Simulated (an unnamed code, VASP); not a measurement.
# GaN: VASP beside the unnamed code

POSCAR

```
GaN
1.0
    3.1800000000      0.0000000000      0.0000000000
   -1.5900000000      2.7539607840      0.0000000000
    0.0000000000      0.0000000000      5.1660000000
Ga N
2 2
Direct
    0.6666666667      0.3333333333      0.5000000000
    0.3333333333      0.6666666667      0.0000000000
    0.6666666667      0.3333333333      0.8750000000
    0.3333333333      0.6666666667      0.3750000000
```

Contents of INCAR.step1:

```
SYSTEM = GaN
ALGO = Normal ; EDIFF = 1E-5
ENCUT = 520 ; GGA = PE
ISIF = 2 ; ISMEAR = -1
LASPH = .True. ; LCHARG = .False.
LREAL = .False. ; LWAVE = .True.
NBANDS = 26 ; NELM = 100
PREC = Accurate ; SIGMA = 0.05
```

Contents of INCAR.step2:

```
SYSTEM = GaN
AEXX = 0.25 ; ALGO = Normal
EDIFF = 1E-6 ; ENCUT = 520
GGA = PE ; ISIF = 2
ISMEAR = -1 ; ISTART = 1
LASPH = .True. ; LCHARG = .False.
LHFCALC = .True. ; LREAL = .False.
LWAVE = .False. ; NBANDS = 26
NELM = 100 ; PREC = Accurate
PRECFOCK = Normal ; SIGMA = 0.05
```

KPOINTS

```
k-points
0
Gamma
  5 5 3
  0 0 0
```

input.yaml

```yaml
crystal:
  lattice:
    - [3.18, 0.0, 0.0]
    - [-1.59, 2.753960784, 0.0]
    - [0.0, 0.0, 5.166]
  atoms:
    - { symbol: Ga, position: [0.6666666667, 0.3333333333, 0.5] }
    - { symbol: Ga, position: [0.3333333333, 0.6666666667, 0.0] }
    - { symbol: "N", position: [0.6666666667, 0.3333333333, 0.875] }
    - { symbol: "N", position: [0.3333333333, 0.6666666667, 0.375] }
hamiltonian:
  xc: pbe0
  pseudopotentials: { kind: paw }
kpoints:
  mp_grid: { grid: [5, 5, 3] }
  band_path:
    path:
      - [[0.0, 0.0, 0.0], [0.5, 0.0, 0.0], [0.3333333333, 0.3333333333, 0.0], [0.0, 0.0, 0.0], [0.0, 0.0, 0.5], [0.5, 0.0, 0.5], [0.3333333333, 0.3333333333, 0.5], [0.0, 0.0, 0.5]]
      - [[0.5, 0.0, 0.5], [0.5, 0.0, 0.0]]
      - [[0.3333333333, 0.3333333333, 0.0], [0.3333333333, 0.3333333333, 0.5]]
    npoints: 4
scf:
  occupations: { method: fermi_dirac, width: 0.05 }
  n_extra_bands: 10
output:
  forces: true
  stress: true
  eigenvalues: true
  fatbands: false
```

Alike in both runs: functional PBE0; k mesh 5 × 5 × 3; occupations fermi-dirac, width 0.05 eV; no spin polarisation.

|  | VASP | unnamed code |
| --- | --- | --- |
| version | VASP 6.6.1 | unnamed code |
| potentials or method | VASP PAW PBE potentials, release 64 (Ga_d, N) | unnamed-code PAW |
| plane-wave cutoff (eV) | 520 | 420 |
| valence electrons in the cell | 36 | 36 |
| task | single point | band structure |

The unnamed code gave:

- gap on the k mesh at the Fermi level (eV): 3.95
- least direct gap on the mesh (eV): 3.95
- pressure (GPa): 0.9
- traceless stress, the component that is largest in VASP (GPa): 1.06
- rms of the force components (eV/Å): 0.090

**Question.** Estimate VASP's values.

**Answer.** gap on the k mesh at the Fermi level (eV): 4.00; least direct gap on the mesh (eV): 4.00; pressure (GPa): 0.8; traceless stress, the component that is largest in VASP (GPa): 1.08; rms of the force components (eV/Å): 0.088.

Atom by atom the forces differ by 0.002 eV/Å (rms over components).

The k mesh is coarse, so the values compare programs but aren't converged.

Cost of the runs:

- unnamed code: 6.6 min of wall time on 2 threads of an Intel Xeon at 2.5 GHz (Skylake/Cascade Lake), started by `dft run input.yaml --threads 2 --pin off --max-ram 5632MiB --backend cpu --events-out ev --progress --plain --runs-dir out`.

Each time is that of a single run on a host shared with other jobs, which can slow it. A run may also have computed things that aren't shown. The unnamed code was a development build. These times show the scale of the cost.
